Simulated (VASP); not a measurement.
Input of a VASP 6.6.1 run:

File INCAR:

```
PREC = Accurate
ENCUT = 520
EDIFF = 1E-7
ISMEAR = -1
SIGMA = 0.1
LREAL = F
LASPH = T
NELM = 100
ALGO = Fast
ISIF = 2
LWAVE = F
LCHARG = F
GGA = PS
NBANDS = 56
```

The input KPOINTS:

```
Automatic mesh
0
Gamma
  4 4 3
  0 0.5 0.5
```

POSCAR

```
CuNi2As2O8
1.0
    4.8932472800      0.0000000000      0.0000000000
    1.9569945800      5.1152129200      0.0000000000
    0.3988707800      1.9737340700      6.3737754800
Cu Ni As O
1 2 2 8
Direct
    0.5000000000      0.0000000000      0.5000000000
    0.2118400000      0.7381700000      0.1917100000
    0.7881600000      0.2618300000      0.8082900000
    0.8665000000      0.3392000000      0.2814600000
    0.1335000000      0.6608000000      0.7185400000
    0.1796000000      0.3337000000      0.3316000000
    0.8204000000      0.6663000000      0.6684000000
    0.7335000000      0.2257000000      0.4930000000
    0.2665000000      0.7743000000      0.5070000000
    0.8902000000      0.1502000000      0.1410000000
    0.1098000000      0.8498000000      0.8590000000
    0.6756000000      0.6372000000      0.1722000000
    0.3244000000      0.3628000000      0.8278000000
```

Potentials or basis: VASP PAW PBE potentials, release 64 (Cu, Ni, As, O).

The run is started by

```console
$ cat potpaw_PBE.64/Cu/POTCAR potpaw_PBE.64/Ni/POTCAR potpaw_PBE.64/As/POTCAR potpaw_PBE.64/O/POTCAR > POTCAR
$ mpirun -np 1 vasp_std > vasp.out
```

Question: Estimate the band gap on the k mesh.

Answer: Zero (an odd number of electrons rules out a gap without spin polarisation).

Question: Predict the pressure.

Answer: 26.4 GPa.

Forces on the atoms (eV/Å):
```
Cu   0.000  0.000  0.000
Ni   0.219  0.426 -0.025
Ni  -0.219 -0.426  0.025
As   0.596 -0.810  0.377
As  -0.596  0.810 -0.377
O    8.476  0.827  1.563
O   -8.476 -0.827 -1.563
O   -4.314 -1.045  8.177
O    4.314  1.045 -8.177
O   -1.652 -7.743 -5.861
O    1.652  7.743  5.861
O   -3.452  8.538 -4.397
O    3.452 -8.538  4.397
```

Caveat: the cell stands under pressure; the PAW data sets were made with another functional, which shifts forces and pressure a little; an odd number of electrons without spin polarisation forces a metal; a magnetic or distorted state may lie lower; the run has no spin polarisation; semilocal functionals often make such compounds metallic where correlation or magnetic order opens a gap, which also shifts bond lengths. With open d or f shells a metallic result of PBEsol can be an artefact of self-interaction; +U or a hybrid may open a gap.

Cost: the PBEsol single point behind this (13 atoms in its input) took 4.4 min on one MPI rank of Intel Xeon Platinum 8375C (Ice Lake). The host was shared with other jobs.
